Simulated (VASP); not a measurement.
Write the native input for VASP 6.6.1 that does the following.

- Task: single point
- Functional: PBE
- Dispersion: D3(BJ)
- Potentials or basis: VASP PAW PBE potentials, release 64 (Mg_sv, F)
- Cutoff: 600 eV
- k mesh: 6 × 6 × 6
- Occupations: gaussian, width 0.02 eV
- Spin: no spin polarisation
- Dipole correction: no
- Further INCAR settings: ALGO = Normal; EDIFF = 1e-06; NBANDS = 60

The structure of MgF2 lies in POSCAR:

```
MgF2
1.0
    4.9784787761      0.0000000000      0.0000000000
    0.0000000000      4.9784787761      0.0000000000
    0.0000000000      0.0000000000      4.9784787761
Mg F
4 8
Direct
    0.0000000000      0.5000000000      0.5000000000
    0.5000000000      0.5000000000      0.0000000000
    0.5000000000      0.0000000000      0.5000000000
    0.0000000000      0.0000000000      0.0000000000
    0.3406677141      0.1593322859      0.8406677141
    0.1593322859      0.8406677141      0.3406677141
    0.8406677141      0.3406677141      0.1593322859
    0.6593322859      0.6593322859      0.6593322859
    0.3406677141      0.3406677141      0.3406677141
    0.1593322859      0.6593322859      0.8406677141
    0.8406677141      0.1593322859      0.6593322859
    0.6593322859      0.8406677141      0.1593322859
```

The input as run:

INCAR

```
SYSTEM = MgF2
PREC = Accurate ; ENCUT = 600
EDIFF = 1E-6 ; ISMEAR = 0
SIGMA = 0.02 ; LREAL = .False.
LASPH = .True. ; NELM = 120
ALGO = Normal ; ISIF = 2
LWAVE = .False. ; LCHARG = .True.
GGA = PE ; IVDW = 12
LELF = .True. ; LVHAR = .True.
NBANDS = 60 ; GGA_COMPAT = .False.
```

KPOINTS

```
Automatic mesh
0
Gamma
  6 6 6
  0 0 0
```

Potentials or basis: VASP PAW PBE potentials, release 64 (Mg_sv, F).

The run is started by

```bash
$ cat potpaw_PBE.64/Mg_sv/POTCAR potpaw_PBE.64/F/POTCAR > POTCAR
$ mpirun -np 1 vasp_std > vasp.out
```

It gave:

```json
{
 "Pressure": "-0.4 GPa",
 "Band gap on the k mesh": "6.87 eV",
 "Dispersion energy per atom": "-0.156 eV"
}
```

Caveat: the cutoff is under 1.25 times the usual one of these potentials, so pressure, stress and relaxed cells hold a basis-set (Pulay) error.

Wall time 2.2 min on 1 thread of AMD EPYC 7R13 Processor (Zen 3) (shared host), peak memory 0.3 GiB.
